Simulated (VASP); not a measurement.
# Ti12Br in VASP: relaxation of the atoms with PBE+D3(BJ)

Aim: the relaxation of the atoms of Ti12Br with PBE+D3(BJ).

All numbers are computed with VASP 6.6.1; they aren't measurements. Logs are shortened: lines on timing, memory, paths and dates and some standing lists are left out, and cuts for length are marked.

### 1 The cell of the first run

The cell holds a slab with vacuum, 13 atoms: a = 5.900 Å, b = 5.900 Å, c = 15.685 Å, α = 90.00°, β = 90.00°, γ = 60.00°.

### 2 Relaxation of the atoms, PBE+D3(BJ)

INCAR reads:

```
SYSTEM = Ti12Br
PREC = Accurate
ENCUT = 520
EDIFF = 1E-7
ISMEAR = -1
SIGMA = 0.15
LREAL = .False.
LASPH = .True.
NELM = 60
ALGO = Normal
ISIF = 2
LWAVE = .False.
LCHARG = .False.
GGA = PE
IVDW = 12
IBRION = 2
NSW = 80
EDIFFG = -0.03
KPAR = 4
```

KPOINTS reads:

```
Automatic mesh
0
Gamma
  4 4 1
  0 0 0
```

POSCAR reads:

```
Ti12Br
1.0
    5.9000000000      0.0000000000      0.0000000000
    2.9500000000      5.1095500000      0.0000000000
    0.0000000000      0.0000000000     15.6846000000
Ti Br
12 1
Selective dynamics
Direct
    0.0000000000      0.0000000000      0.0637568000  F F F
    0.5000000000      0.0000000000      0.0637568000  F F F
    0.0000000000      0.5000000000      0.0637568000  F F F
    0.5000000000      0.5000000000      0.0637568000  F F F
   -0.1666667000      0.3333333000      0.2130944000  T T T
    0.3333333000      0.3333333000      0.2130944000  T T T
   -0.1666667000      0.8333333000      0.2130944000  T T T
    0.3333333000      0.8333333000      0.2130944000  T T T
    0.0000000000      0.0000000000      0.3624319000  T T T
    0.5000000000      0.0000000000      0.3624319000  T T T
    0.0000000000      0.5000000000      0.3624319000  T T T
    0.5000000000      0.5000000000      0.3624319000  T T T
    0.8444211000      0.3417037000      0.5148107000  T T T
```

Potentials or basis: VASP PAW PBE potentials, release 64 (Ti_sv, Br).

Run with:

```bash
$ cat potpaw_PBE.64/Ti_sv/POTCAR potpaw_PBE.64/Br/POTCAR > POTCAR
$ mpirun -np 4 vasp_std > vasp.out
```

OUTCAR:

```text
SYSTEM = Ti12Br
   PREC = Accurate
   ENCUT = 520
   EDIFF = 1E-7
   ISMEAR = -1
   LREAL = .False.
   LASPH = .True.
   NELM = 60
   ISIF = 2
   GGA = PE
   IVDW = 12
   IBRION = 2
   NSW = 80
   EDIFFG = -0.03
 IVDW          = 12

 ion  position               nearest neighbor table
   1  0.000  0.000  0.064-   8 2.90   5 2.90   7 2.90
   2  0.500  0.000  0.064-   7 2.90   6 2.90   8 2.90
   3  0.000  0.500  0.064-   6 2.90   7 2.90   5 2.90
   4  0.500  0.500  0.064-   5 2.90   8 2.90   6 2.90
   5  0.833  0.333  0.213-  12 2.90   9 2.90  11 2.90   4 2.90   1 2.90   3 2.90
   6  0.333  0.333  0.213-  11 2.90  10 2.90  12 2.90   3 2.90   2 2.90   4 2.90
   7  0.833  0.833  0.213-  10 2.90  11 2.90   9 2.90   2 2.90   3 2.90   1 2.90
   8  0.333  0.833  0.213-   9 2.90  12 2.90  10 2.90   1 2.90   4 2.90   2 2.90
   9  0.000  0.000  0.362-   8 2.90   5 2.90   7 2.90
  10  0.500  0.000  0.362-   7 2.90   6 2.90   8 2.90
  11  0.000  0.500  0.362-   6 2.90   7 2.90   5 2.90
  12  0.500  0.500  0.362-   5 2.90   8 2.90   6 2.90
  13  0.844  0.342  0.515-

  LATTYP: Found a hexagonal cell.
 ALAT       =     5.9000001019
 C/A-ratio  =     2.6584067337

  Lattice vectors:

 A1 = (  -2.9500000000,  -5.1095500000,   0.0000000000)
 A2 = (   5.9000000000,   0.0000000000,   0.0000000000)
 A3 = (   0.0000000000,   0.0000000000,  15.6846000000)

Analysis of symmetry for initial positions (statically):
=====================================================================
 Subroutine PRICEL returns:
 Original cell was already a primitive cell.

 Routine SETGRP: Setting up the symmetry group for a
 hexagonal supercell.

 Subroutine GETGRP returns: Found  1 space group operations
 (whereof  1 operations were pure point group operations)
 out of a pool of 24 trial point group operations.

The static configuration has the point symmetry C_1 .

Analysis of symmetry for dynamics (positions and initial velocities):
=====================================================================
 Subroutine PRICEL returns:
 Original cell was already a primitive cell.

 Routine SETGRP: Setting up the symmetry group for a
 hexagonal supercell.

 Subroutine GETGRP returns: Found  1 space group operations
 (whereof  1 operations were pure point group operations)
 out of a pool of 24 trial point group operations.

The dynamic configuration has the point symmetry C_1 .

Analysis of constrained symmetry for selective dynamics:
=====================================================================
 Subroutine PRICEL returns:
 Original cell was already a primitive cell.

 Routine SETGRP: Setting up the symmetry group for a
 hexagonal supercell.

 Subroutine GETGRP returns: Found  1 space group operations
 (whereof  1 operations were pure point group operations)
 out of a pool of 24 trial point group operations.

The constrained configuration has the point symmetry C_1 .

 Subroutine INISYM returns: Found  1 space group operations
 (whereof  1 operations are pure point group operations),
 and found     1 'primitive' translations

----------------------------------------------------------------------------------------

                                     Primitive cell

  volume of cell :     472.8334

  direct lattice vectors                    reciprocal lattice vectors
     5.900000000  0.000000000  0.000000000     0.169491525 -0.097855976  0.000000000
     2.950000000  5.109550000  0.000000000     0.000000000  0.195711951  0.000000000
     0.000000000  0.000000000 15.684600000     0.000000000  0.000000000  0.063756806

  length of vectors
     5.900000000  5.900000102 15.684600000     0.195711955  0.195711951  0.063756806

  position of ions in fractional coordinates (direct lattice)
     0.000000000  0.000000000  0.063756800
     0.500000000  0.000000000  0.063756800
     0.000000000  0.500000000  0.063756800
     0.500000000  0.500000000  0.063756800
     0.833333300  0.333333300  0.213094400
     0.333333300  0.333333300  0.213094400
     0.833333300  0.833333300  0.213094400
     0.333333300  0.833333300  0.213094400
     0.000000000  0.000000000  0.362431900
     0.500000000  0.000000000  0.362431900
     0.000000000  0.500000000  0.362431900
     0.500000000  0.500000000  0.362431900
     0.844421100  0.341703700  0.514810700

  ion indices of the primitive-cell ions
   primitive index   ion index
                 1           1
                 2           2
                 3           3
                 4           4
                 5           5
                 6           6
                 7           7
                 8           8
                 9           9
                10          10
                11          11
                12          12
                13          13

----------------------------------------------------------------------------------------

 KPOINTS: Automatic mesh

Automatic generation of k-mesh.
 Grid dimensions read from file:
 generate k-points for:    4    4    1

 Generating k-lattice:

  Cartesian coordinates                     Fractional coordinates (reciprocal lattice)
     0.042372881 -0.024463994  0.000000000     0.250000000  0.000000000  0.000000000
     0.000000000  0.048927988  0.000000000     0.000000000  0.250000000  0.000000000
     0.000000000  0.000000000  0.063756806     0.000000000  0.000000000  1.000000000

  Length of vectors
     0.048927989  0.048927988  0.063756806

  Shift w.r.t. Gamma in fractional coordinates (k-lattice)
     0.000000000  0.000000000  0.000000000

 Subroutine IBZKPT returns following result:
 ===========================================

 Found     10 irreducible k-points:

 Following reciprocal coordinates:
            Coordinates               Weight
  0.000000  0.000000  0.000000      1.000000
  0.250000 -0.000000  0.000000      2.000000
  0.250000  0.250000  0.000000      2.000000
  0.000000  0.250000  0.000000      2.000000
  0.500000 -0.000000  0.000000      1.000000
  0.500000  0.500000  0.000000      1.000000
  0.000000  0.500000  0.000000      1.000000
  0.500000  0.250000  0.000000      2.000000
  0.250000  0.500000  0.000000      2.000000
 -0.250000  0.250000  0.000000      2.000000
   k-points           NKPTS =     10   k-points in BZ     NKDIM =     10   number of bands    NBANDS=     90
   number of dos      NEDOS =    301   number of ions     NIONS =     13
   total plane-waves  NPLWV = 276480
   dimension x,y,z NGX =    48 NGY =   48 NGZ =  120
   dimension x,y,z NGXF=    96 NGYF=   96 NGZF=  240
   ions per type =              12   1
   NGX,Y,Z   is equivalent  to a cutoff of  13.53, 13.53, 12.72 a.u.
   NGXF,Y,Z  is equivalent  to a cutoff of  27.05, 27.05, 25.44 a.u.
 SYSTEM =  Ti12Br
   PREC   = accura    normal or accurate (medium, high low for compatibility)
   ISTART =      0    job   : 0-new  1-cont  2-samecut
   ICHARG =      2    charge: 1-file 2-atom 10-const
   ISPIN  =      1    spin polarized calculation?
   LNONCOLLINEAR =      F non collinear calculations
   LSORBIT =      F    spin-orbit coupling
   LASPH  =      T    aspherical Exc in radial PAW
   ENCUT  =  520.0 eV  38.22 Ry    6.18 a.u.  10.97 10.97 29.16*2*pi/ulx,y,z
   NELM   =     60;   NELMIN=  2; NELMDL= -5     # of ELM steps
   EDIFF  = 0.1E-06   stopping-criterion for ELM
   LREAL  =      F    real-space projection
   EDIFFG = -.3E-01   stopping-criterion for IOM
   NSW    =     80    number of steps for IOM
   IBRION =      2    ionic relax: 0-MD 1-quasi-New 2-CG
   NFREE  =      1    steps in history (QN), initial steepest desc. (CG)
   ISIF   =      2    stress and relaxation
   ISYM   =      2    0-nonsym 1-usesym 2-fastsym
   POTIM  = 0.5000    time-step for ionic-motion
   TEBEG  =    0.0;   TEEND  =   0.0 temperature during run
   PSTRESS=    0.0 pullay stress
   NELECT =     151.0000    total number of electrons
   NUPDOWN=      -1.0000    fix difference up-down
   EMIN   =  10.00;   EMAX   =-10.00  energy-range for DOS
   EFERMI =   0.00;   METHOD = LEGACY
   ISMEAR =    -1;   SIGMA  =   0.15  broadening in eV -4-tet -1-fermi 0-gaus
   EFERMI_NEDOS =   21; number of points for ismear=-14 and -15
   IALGO  =     38    algorithm
   IMIX   =      4    mixing-type and parameters
     AMIX     =   0.40;   BMIX     =  1.00
     AMIX_MAG =   1.60;   BMIX_MAG =  1.00
  volume/ion in A,a.u.               =      36.37       245.45
  Fermi-wavevector in a.u.,A,eV,Ry     =   1.119003  2.114608 17.036765  1.252167
  Thomas-Fermi vector in A             =   2.255638
   LORBIT       =      0    0 simple, 1 ext, 2 COOP (PROOUT), +10 PAW based schemes
   GGA     = PE    functional components
   LHFCALC =     F    Hartree Fock is set to
   AEXX    =    0.0000 exact exchange contribution
   IVDW    =    12    specifies the selected vdW correction
   LEPSILON=     F    determine dielectric tensor
   LRPA    =     F    only Hartree local field effects (RPA)
 conjugate gradient relaxation of ions
 non-spin polarized calculation
  energy-cutoff  :      520.00
  volume of cell :      472.83
 maximum number of plane-waves:     12742
 NGX is ok and might be reduce to    48

--------------------------------------- Ionic step        1  -------------------------------------------

 number of electron     150.9999991 magnetization

 Free energy of the ion-electron system (eV)
  ---------------------------------------------------
  ext. energy  EPLUGINS =         0.00000000
  ---------------------------------------------------
  free energy    TOTEN  =       -91.53946157 eV

  energy without entropy =      -89.72454759  energy(sigma->0) =      -90.63200458

------------------------ aborting loop EDIFF was not reached (unconverged)  ----------------------------

 Edisp (eV)   -5.09010

 E8    (eV) :    -2.4816

  FORCE on cell =-STRESS in cart. coord.  units (eV):
  Direction    XX          YY          ZZ          XY          YZ          ZX
  --------------------------------------------------------------------------------------
  -------------------------------------------------------------------------------------
  Total     -13.28617   -13.33116   -13.67737     0.04633    -0.03811    -0.07450
  in kB     -45.01966   -45.17211   -46.34525     0.15699    -0.12914    -0.25244
  external pressure =      -45.51 kB  Pullay stress =        0.00 kB
[... 130 lines left out ...]
  FREE ENERGIE OF THE ION-ELECTRON SYSTEM (eV)
  ---------------------------------------------------
  free  energy   TOTEN  =       -97.0230882852 eV

  energy  without entropy=      -95.2320851286  energy(sigma->0) =      -96.12758671

[... ionic steps 4 to 11 ...]

--------------------------------------- Ionic step       12  -------------------------------------------

 number of electron     151.0000001 magnetization

------------------------ aborting loop because EDIFF is reached ----------------------------------------

 Edisp (eV)   -5.28702

 E8    (eV) :    -2.5855
[... 91 lines left out ...]
  energy  without entropy=      -95.6964635697  energy(sigma->0) =      -96.51947741

--------------------------------------- Ionic step       14  -------------------------------------------

 number of electron     151.0000004 magnetization

 Free energy of the ion-electron system (eV)
  ---------------------------------------------------
  ext. energy  EPLUGINS =         0.00000000
  ---------------------------------------------------
  free energy    TOTEN  =       -92.05394255 eV

  energy without entropy =      -90.40832453  energy(sigma->0) =      -91.23113354

 E-fermi :   1.9113     XC(G=0):  -6.6604

 val. band max:        1.9107293280   @ k =   0.2500  -0.0000   0.0000
 cond. band min:       1.9640723469   @ k =   0.2500   0.2500   0.0000
 fundamental gap:      0.0533430189
 Fermi energy:         1.9113424095

 k-point     1 :       0.0000    0.0000    0.0000
  band No.  band energies     occupation
      1     -54.9587      2.00000
      2     -54.9423      2.00000
      3     -54.8835      2.00000
      4     -54.8806      2.00000
      5     -54.8780      2.00000
      6     -54.8735      2.00000
[... 889 lines left out ...]
     86       2.7523      0.00732
     87       2.7940      0.00555
 [bands above 87 left out]

------------------------ aborting loop because EDIFF is reached ----------------------------------------

 Edisp (eV)   -5.28950

 E8    (eV) :    -2.5867

  FORCE on cell =-STRESS in cart. coord.  units (eV):
  Direction    XX          YY          ZZ          XY          YZ          ZX
  --------------------------------------------------------------------------------------
  -------------------------------------------------------------------------------------
  Total      -8.37608    -8.39890    -0.34802     0.02742    -0.04895    -0.10396
  in kB     -28.38201   -28.45935    -1.17926     0.09292    -0.16588    -0.35226
  external pressure =      -19.34 kB  Pullay stress =        0.00 kB
[... 28 lines left out ...]
  FREE ENERGIE OF THE ION-ELECTRON SYSTEM (eV)
  ---------------------------------------------------
  free  energy   TOTEN  =       -97.3434468478 eV

  energy  without entropy=      -95.6978288280  energy(sigma->0) =      -96.52063784

 reached required accuracy - stopping structural energy minimisation
```

Wall time 70 min (4 MPI ranks of Intel Xeon Platinum 8488C (Sapphire Rapids), shared host); peak memory 0.87 GiB.

Results:

```
Free energy                : -97.3434 eV
Energy gained by relaxing  : 54.9 meV/atom
Ionic steps                : 14
Band gap on the k mesh     : zero (an odd number of electrons rules out a gap without spin polarisation)
Dispersion energy per atom : -0.407 eV
```

The path:
```
step  energy change (eV)  largest force on free atoms (eV/Å)  pressure (GPa)
   1              0.0000                              1.5103           -4.55
   2             -0.1346                              1.3167           -4.44
   3             -0.3935                              0.4958           -3.93
   4             -0.4031                              0.8561           -3.63
   5             -0.4075                              0.7072           -3.75
   6             -0.5079                              0.5224           -3.50
   7             -0.6256                              0.3713           -2.68
   8             -0.6756                              0.2505           -2.46
   9             -0.6916                              0.3697           -2.21
  10             -0.7084                              0.0968           -2.07
  11             -0.7098                              0.1301           -2.02
  12             -0.7129                              0.0578           -1.96
  13             -0.7129                              0.0500           -1.97
  14             -0.7139                              0.0176           -1.93
```

Final structure:
```
Ti Br
1.0
     5.90000    0.00000    0.00000
     2.95000    5.10955    0.00000
     0.00000    0.00000   15.68460
Ti Br
12 1
Cartesian
  0.0000 0.0000 1.0000
  2.9500 0.0000 1.0000
  1.4750 2.5548 1.0000
  4.4250 2.5548 1.0000
  5.9026 1.7044 3.2670
  2.9536 1.7311 3.1587
  7.4013 4.2465 3.1577
  4.4082 4.2479 3.1646
  2.9539 5.0619 5.4704
  2.9633 0.0061 5.2450
  1.5305 2.5868 5.4665
  4.3871 2.5811 5.4712
  5.9218 1.7128 7.4651
```

Levels at points of the mesh, in eV from the Fermi level:
```
           k point  band 74  band 75  band 76  band 77  band 78  band 79  band 80  band 81  band 82  band 83
(0.00, 0.00, 0.00)     0.16     0.37     0.58     0.59     0.64     0.64     0.72     0.72     0.73     0.84
(0.50, 0.00, 0.00)    -0.35    -0.17    -0.15    -0.13    -0.05     0.07     0.11     0.26     0.33     0.51
(0.50, 0.50, 0.00)    -0.35    -0.18    -0.15    -0.13    -0.05     0.07     0.11     0.26     0.32     0.51
(0.00, 0.50, 0.00)    -0.35    -0.17    -0.15    -0.13    -0.05     0.07     0.11     0.26     0.33     0.51
```

Caveat: there is no dipole correction, which matters where the two faces differ.

The gap in the log of VASP goes by the Fermi energy; the results here count the filled bands.